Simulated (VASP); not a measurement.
A run of VASP 6.6.1 is set up as follows.

Contents of POSCAR:

```
TaN
1.0
    0.0000000000      2.4911437700      2.4911437700
    2.4911437700      0.0000000000      2.4911437700
    2.4911437700      2.4911437700      0.0000000000
Ta N
1 1
Direct
    0.0000000000      0.0000000000      0.0000000000
    0.2500000000      0.2500000000      0.2500000000
```

File INCAR.step1:

```
SYSTEM = TaN
PREC     = Accurate       ! precision mode
ENCUT    = 660            ! plane-wave cutoff, eV
ISMEAR   = 0              ! smearing method
SIGMA    = 0.05           ! smearing width, eV
LREAL    = .False.        ! projectors in reciprocal space
LASPH    = .True.         ! aspherical terms in the spheres
NELM     = 200            ! most SCF steps
ISPIN    = 2              ! spin polarisation
MAGMOM   = 0.41 -0.03     ! initial moments
LMAXMIX  = 4              ! l up to which the mixer works
LDAU     = .True.         ! DFT+U
LDAUTYPE = 1            
LDAUL    = 2 -1           ! shell
LDAUU    = 4 0            ! U, eV
LDAUJ    = 0.9 0        
NBANDS   = 19             ! bands
GGA      = PE             ! functional
ALGO     = Normal         ! electronic algorithm
EDIFF    = 1E-5           ! SCF threshold, eV
LWAVE    = .True.         ! write WAVECAR
LCHARG   = .False.        ! write CHGCAR
GGA_COMPAT= .False.
```

Contents of INCAR.step2:

```
SYSTEM = TaN
PREC     = Accurate       ! precision mode
ENCUT    = 660            ! plane-wave cutoff, eV
EDIFF    = 1E-6           ! SCF threshold, eV
ISMEAR   = 0              ! smearing method
SIGMA    = 0.05           ! smearing width, eV
LREAL    = .False.        ! projectors in reciprocal space
LASPH    = .True.         ! aspherical terms in the spheres
NELM     = 200            ! most SCF steps
ALGO     = Normal         ! electronic algorithm
ISIF     = 2              ! what is computed and relaxed
LWAVE    = .False.        ! write WAVECAR
LCHARG   = .False.        ! write CHGCAR
ISPIN    = 2              ! spin polarisation
MAGMOM   = 0.41 -0.03     ! initial moments
LORBIT   = 11             ! projections on sites
LMAXMIX  = 4              ! l up to which the mixer works
LDAU     = .True.         ! DFT+U
LDAUTYPE = 1            
LDAUL    = 2 -1           ! shell
LDAUU    = 4 0            ! U, eV
LDAUJ    = 0.9 0        
LDAUPRINT= 1            
METAGGA  = R2SCAN         ! meta-GGA
LMIXTAU  = .True.       
NBANDS   = 19             ! bands
ISTART   = 1            
GGA_COMPAT= .False.
```

File KPOINTS:

```
regular mesh
0
Gamma
  7 7 7
  0 0 0
```

Potentials or basis: VASP PAW PBE potentials, release 64 (Ta_pv, N).

The run is started by

```bash
$ cat potpaw_PBE.64/Ta_pv/POTCAR potpaw_PBE.64/N/POTCAR > POTCAR
$ cp INCAR.step1 INCAR
$ mpirun -np 1 vasp_std > vasp.out
$ cp INCAR.step2 INCAR
$ mpirun -np 1 vasp_std > vasp.out
```

(1) What does it give for the band gap on the k mesh?

(2) What does it give for the pressure?

(3) Estimate the net moment.

## Answers

(1) zero (filled and empty bands overlap).

(2) -24.1 GPa.

(3) 0.00 μB per cell.

Caveat: the cell stands under tension; the PAW data sets were made with another functional, which shifts forces and pressure a little; spin-orbit coupling is left out, which moves the levels of the heavy elements.

The r2SCAN+U single point behind this (2 atoms in its input) needed 3.4 min on one MPI rank of Intel Xeon 8481C. The host was shared, so the time is rough.
